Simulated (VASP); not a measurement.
A run of VASP 6.6.1:

File INCAR:

```
PREC     = Accurate       # precision mode
ENCUT    = 520            # plane-wave cutoff, eV
EDIFF    = 1E-7           # SCF threshold, eV
ISMEAR   = 0              # smearing method
SIGMA    = 0.01           # smearing width, eV
LREAL    = F              # projectors in reciprocal space
LASPH    = T              # aspherical terms in the spheres
NELM     = 80             # most SCF steps
ALGO     = Normal         # electronic algorithm
ISIF     = 2              # what is computed and relaxed
LWAVE    = F              # write WAVECAR
LCHARG   = T              # write CHGCAR
GGA      = PE             # functional
LELF     = T              # ELF
LVHAR    = T            
NBANDS   = 28             # bands
```

File KPOINTS:

```
Automatic mesh
0
Gamma
  1 1 1
```

POSCAR

```
WO2F2
1.0
   11.2200000000      0.0000000000      0.0000000000
    0.0000000000     11.2200000000      0.0000000000
    0.0000000000      0.0000000000     11.0200000000
W O F
1 2 2
Direct
    0.5001577500      0.5001577500      0.4987831200
    0.5858208600      0.5858208600      0.5920907400
    0.4144937600      0.4144937600      0.5920907400
    0.5992451000      0.4010695200      0.4083484600
    0.4010695200      0.5992451000      0.4083484600
```

Potentials or basis: VASP PAW PBE potentials, release 64 (W_sv, O, F).

The run is started by

```console
$ cat potpaw_PBE.64/W_sv/POTCAR potpaw_PBE.64/O/POTCAR potpaw_PBE.64/F/POTCAR > POTCAR
$ mpirun -np 1 vasp_gam > vasp.out
```

Hardware: 1 thread of Intel(R) Xeon(R) Platinum 8559C (Emerald Rapids) (shared host).

Problem. Estimate the wall time of this run.

Solution. Wall time 120 s on 1 thread of Intel(R) Xeon(R) Platinum 8559C (Emerald Rapids), on a shared host, peak memory 1 GiB. Counts: scf iterations 26, k points 1.
